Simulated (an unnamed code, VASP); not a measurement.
**Si3Ge: VASP beside the unnamed code**

```
CELL_PARAMETERS angstrom
3.91238 0.00000 0.00000
0.00000 3.91238 0.00000
0.00000 0.00000 5.53206
ATOMIC_POSITIONS crystal
Si 0.00000 0.50000 0.74413
Si 0.50000 0.00000 0.25587
Si 0.50000 0.50000 0.50000
Ge 0.00000 0.00000 0.00000
```

Alike in both runs: task single point; functional PBE; k mesh 10 × 10 × 6; occupations gaussian, width 0.02 eV; no spin polarisation.

|  | VASP | unnamed code |
| --- | --- | --- |
| version | VASP 6.6.1 | unnamed code |
| potentials or method | VASP PAW PBE potentials, release 64 (Si, Ge_d) | scalar-relativistic, plane waves, PAW |
| plane-wave cutoff (eV) | 500 | 420 |
| valence electrons in the cell | 26 | 26 |

|  | VASP | unnamed code | unnamed code less VASP |
| --- | --- | --- | --- |
| gap on the k mesh at the Fermi level (eV) | 0.38 | 0.38 | -0.002 |
| pressure (GPa) | -0.1 | 0.0 | +0.13 |

Time and hardware:

|  | VASP | unnamed code |
| --- | --- | --- |
| wall time | not given | 49 s |
| run on | 1 core | 1 thread |
| processor | Intel Xeon Platinum 8488C (Sapphire Rapids) | Intel Xeon at 2.7 GHz |
| launch command | `mpirun -np 1 vasp_std > vasp.out` | `dft run input.yaml --threads 1 --pin off --max-ram 2560MiB --backend cpu --events-out ev --progress --plain --runs-dir out` |

Each run was timed once on a shared host, so it is rough. A run may also have computed things that aren't shown. The unnamed code was a development build.
